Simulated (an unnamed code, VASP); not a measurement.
Pd in VASP and in the unnamed code

```
CELL_PARAMETERS angstrom
2.51410 0.00000 0.00000
0.00000 2.51410 0.00000
0.00000 0.00000 2.51410
ATOMIC_POSITIONS crystal
Pd 0.00000 0.00000 0.00000
```

Alike in both runs: task relaxation of cell and atoms; functional RPBE; k mesh 12 × 12 × 12; occupations fermi-dirac, width 0.1 eV; no spin polarisation.

```csv
,VASP,unnamed code
version,VASP 6.6.1,unnamed code
potentials or method,"VASP PAW PBE potentials, release 64 (Pd), cutoff 600 eV","plane waves (420 eV) with PAW, scalar-relativistic"
valence electrons in the cell,10,18
```

The unnamed code gave:

| Property | Result |
| --- | --- |
| relaxed volume (Å³/atom) | 18.49 |
| relaxed cell length with the largest relative difference (Å) | 2.644 |

What did VASP give for the same quantities?

Relaxed volume (Å³/atom): 18.45; relaxed cell length with the largest relative difference (Å): 2.642.

VASP's potentials were made for PBE, not for RPBE. VASP's potentials hold 10 valence electrons a cell and the unnamed code's 18, so a difference there can come from the potentials and not from the codes.

Noted on VASP's run: the volume moved by over 15 %.

Run times:

|  | VASP | unnamed code |
| --- | --- | --- |
| wall time | not given | 4.1 s |
| run on | 1 core | 2 threads |
| processor | AMD EPYC 7R43 (Zen 3) | Intel Xeon Platinum 8259CL (Skylake/Cascade Lake) |
| launch command | `mpirun -np 1 vasp_std > vasp.out` | `dft run input.yaml --threads 2 --pin off --max-ram 5120MiB --backend cpu --events-out ev --progress --plain --runs-dir out` |

Each run was timed once on a host shared with other jobs, which can slow it. The unnamed code's time covers its whole relaxation, of 5 steps. The unnamed code was a development build. These times show the scale of the cost.
